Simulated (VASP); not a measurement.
**WS2: single point with PBE**

System: WS2, a slab with vacuum.

```
S W
1.0
     3.18000    0.00000    0.00000
    -1.59000    2.75396    0.00000
     0.00000    0.00000   26.25000
S W
2 1
Direct
  0.33333 0.66667 0.44048
  0.33333 0.66667 0.55952
  0.66667 0.33333 0.50000
```

```yaml
Program: VASP 6.6.1
Task: single point
Functional: PBE
Potentials_or_basis: VASP PAW PBE potentials, release 64 (S, W_sv)
Cutoff: 400 eV
k_mesh: 12 × 12 × 1
Occupations: gaussian, width 0.05 eV
Spin: no spin polarisation
```

The largest force is 0.228 eV/Å and the band gap on the k mesh is 1.82 eV.

Forces on the atoms (eV/Å):
```
S    0.000  0.000 -0.228
S    0.000  0.000  0.228
W    0.000  0.000  0.000
```

Levels at points of the mesh, in eV from the valence-band top:
```tsv
k point	band 11	band 12	band 13	band 14	band 15	band 16
(0.00, 0.00, 0.00)	-1.64	-1.64	-0.03	2.90	2.90	3.07
(0.50, 0.00, 0.00)	-2.13	-1.28	-0.93	2.86	3.32	4.08
```

It used 98 s of CPU time on 1 thread of Intel Xeon 8481C, with other jobs on the host.

Caveat: spin-orbit coupling is left out, which moves the levels of the heavy elements.
